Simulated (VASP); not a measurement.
A run of VASP 6.6.1 is set up as follows.

Contents of INCAR:

```
PREC = Accurate
ENCUT = 600
EDIFF = 1E-6
ISMEAR = 0
SIGMA = 0.01
LREAL = False
LASPH = True
NELM = 120
ALGO = Normal
ISIF = 2
LWAVE = False
LCHARG = False
GGA = PS
NBANDS = 16
GGA_COMPAT = False
```

File KPOINTS:

```
Automatic mesh
0
Gamma
  12 12 6
```

POSCAR

```
BN
1.0
    2.5410015227      0.0000000000      0.0000000000
   -1.2705007614      2.2005718697      0.0000000000
    0.0000000000      0.0000000000      4.2032966695
B N
2 2
Direct
    0.3333333333      0.6666666667     -0.0378932362
    0.6666666667      0.3333333333      0.4621067638
    0.3333333333      0.6666666667      0.4118932362
    0.6666666667      0.3333333333      0.9118932362
```

Potentials or basis: VASP PAW PBE potentials, release 64 (B, N).

Command:

```console
$ cat potpaw_PBE.64/B/POTCAR potpaw_PBE.64/N/POTCAR > POTCAR
$ mpirun -np 1 vasp_std > vasp.out
```

Q: Predict the band gap on the k mesh.

A: 3.70 eV (least direct gap 6.21 eV).

Q: Estimate the pressure.

A: 19.3 GPa.

Forces in eV/Å, atoms in the order of the input:
```
B    0.000  0.000  2.444
B    0.000  0.000  2.444
N    0.000  0.000 -2.444
N    0.000  0.000 -2.444
```

Caveat: the cell differs from its parent crystal (atoms moved along the polar distortion); the stress differs along the axes, from 8 to 43 GPa; the PAW data sets were made with another functional, which shifts forces and pressure a little. A k mesh can miss the band edges.

Run time: the PBEsol single point behind this (4 atoms in its input) took 20 s (wall time) on one MPI rank of Intel Xeon 8481C. The host was shared with other jobs.
